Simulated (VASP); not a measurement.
SnClO: single point with PBE

SnClO:

```xyz
6
Lattice="3.9509 0.0000 0.0000 0.0000 3.9509 0.0000 0.0000 0.0000 6.6968" Properties=species:S:1:pos:R:3 pbc="T T T"
Cl    0.0000    1.9755    4.2525
Cl    1.9755    0.0000    2.4443
O     0.0000    0.0000    0.0000
O     1.9755    1.9755    0.0000
Sn    0.0000    1.9755    1.2054
Sn    1.9755    0.0000    5.4914
```

```yaml
Program: VASP 6.6.1
Task: single point
Functional: PBE
Potentials_or_basis: VASP PAW PBE potentials, release 64 (Cl, O, Sn_d)
Cutoff: 520 eV
k_mesh: 6 × 6 × 4
Occupations: methfessel-paxton, width 0.0311 eV
Spin: no spin polarisation
```

| Quantity | Value |
| --- | --- |
| Pressure | -2.3 GPa |
| Largest force | 0.955 eV/Å |
| Band gap on the k mesh | zero (bands 27 and 28 overlap by 1.79 eV) |

Forces on the atoms (eV/Å):
```
Cl   0.000  0.000 -0.064
Cl   0.000  0.000  0.064
O    0.000  0.000  0.000
O    0.000  0.000  0.000
Sn   0.000  0.000 -0.955
Sn   0.000  0.000  0.955
```

Stress tensor (GPa, compression positive):
```
-4.19  0.00  0.00
 0.00 -4.19  0.00
 0.00  0.00  1.44
```

Levels at points of the mesh, in eV from the Fermi level:
```tsv
k point	band 23	band 24	band 25	band 26	band 27	band 28	band 29	band 30	band 31	band 32
(0.00, 0.00, 0.00)	-2.18	-2.18	-2.08	-2.04	-2.04	-0.20	3.83	4.69	5.48	5.48
(0.50, 0.00, 0.00)	-2.22	-2.22	-1.84	-1.84	0.52	0.52	4.51	4.51	5.17	5.17
(0.50, 0.50, 0.00)	-1.57	-1.57	-1.56	-1.56	-0.16	-0.16	4.57	4.57	6.54	6.54
(0.00, 0.00, 0.50)	-2.15	-2.15	-1.69	-1.69	-0.37	0.18	2.78	3.63	5.93	5.93
(0.50, 0.00, 0.50)	-2.30	-2.30	-1.44	-1.44	0.41	0.41	4.26	4.26	5.36	5.36
(0.50, 0.50, 0.50)	-2.73	-2.73	-1.57	-1.57	-1.27	-1.27	4.55	4.55	6.70	6.70
```

Run time: 80 s on 1 thread of Intel Xeon 8481C, with other jobs on the host, peak memory 0.25 GiB.

Caveat: the stress differs along the axes, from -4 to 1 GPa; spin-orbit coupling is left out, which moves the levels of the heavy elements.
